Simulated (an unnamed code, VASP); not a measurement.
## Rh in VASP and in the unnamed code

POSCAR

```
Rh
1.0
    0.0000000000      1.8445035000      1.9585965000
    1.8445035000      0.0000000000      1.9585965000
    1.8445035000      1.8445035000      0.0000000000
Rh
1
Direct
    0.0000000000      0.0000000000      0.0000000000
```

Contents of INCAR.step1:

```
PREC = Accurate ; ENCUT = 520
ISMEAR = 0 ; SIGMA = 0.15
LREAL = False ; LASPH = True
NELM = 100 ; NBANDS = 14
GGA = PE ; ALGO = Normal
EDIFF = 1E-4 ; LWAVE = True
LCHARG = False
```

The input INCAR.step2:

```
PREC = Accurate ; ENCUT = 520
EDIFF = 1E-6 ; ISMEAR = 0
SIGMA = 0.15 ; LREAL = False
LASPH = True ; NELM = 100
ALGO = Normal ; ISIF = 2
LWAVE = False ; LCHARG = False
METAGGA = R2SCAN ; LMIXTAU = True
NBANDS = 14 ; ISTART = 1
```

KPOINTS

```
Automatic mesh
0
Gamma
  22 22 22
```

Input for the unnamed code:

```yaml
crystal:
  lattice:
    - [0.0, 1.8445035, 1.9585965]
    - [1.8445035, 0.0, 1.9585965]
    - [1.8445035, 1.8445035, 0.0]
  atoms:
    - { symbol: Rh, position: [0.0, 0.0, 0.0] }
basis:
  ecutwfc: 500
kpoints:
  mp_grid: { grid: [22, 22, 22] }
hamiltonian:
  xc: r2scan
scf:
  occupations: { method: gaussian, width: 0.15 }
output:
  forces: true
  stress: true
  eigenvalues: true
```

Change from the starting cell: strain -0.030 along x and y, +0.030 along z, atoms carried along.

Alike in both runs: task single point; functional r2SCAN; k mesh 22 × 22 × 22; occupations gaussian, width 0.15 eV; no spin polarisation.

|  | VASP | unnamed code |
| --- | --- | --- |
| version | VASP 6.6.1 | unnamed code |
| potentials or method | VASP PAW PBE potentials, release 64 (Rh_pv) | scalar-relativistic, plane waves, PAW |
| plane-wave cutoff (eV) | 520 | 500 |
| valence electrons in the cell | 15 | 17 |

```csv
,VASP,unnamed code,unnamed code less VASP
gap on the k mesh at the Fermi level (eV),none,none,-
pressure (GPa),10.8,9.5,-1.38
"traceless stress, the component that is largest in VASP (GPa)",-11.17,-11.11,+0.066
```

VASP's potentials were made for PBE, not for r2SCAN. A gap of «none» marks a metal or a gap that the smearing closes. With one functional, cell and mesh, what is left measures potentials, basis and numerics. VASP's potentials hold 15 valence electrons a cell and the unnamed code's 17, so a difference there can come from the potentials and not from the codes.

Run times:

|  | VASP | unnamed code |
| --- | --- | --- |
| wall time | not given | 12 s |
| run on | 1 core | 1 thread |
| processor | Intel Xeon 6975P-C (Granite Rapids) | Intel Xeon at 2.7 GHz |
| launch command | `mpirun -np 1 vasp_std > vasp.out` | `dft run input.yaml --threads 1 --pin off --max-ram 2560MiB --backend cpu --events-out ev --progress --plain --runs-dir out` |

Each time is that of a single run on a host shared with other jobs, which can slow it. A run may also have computed things that aren't shown. The unnamed code was a development build. These times show the scale of the cost.
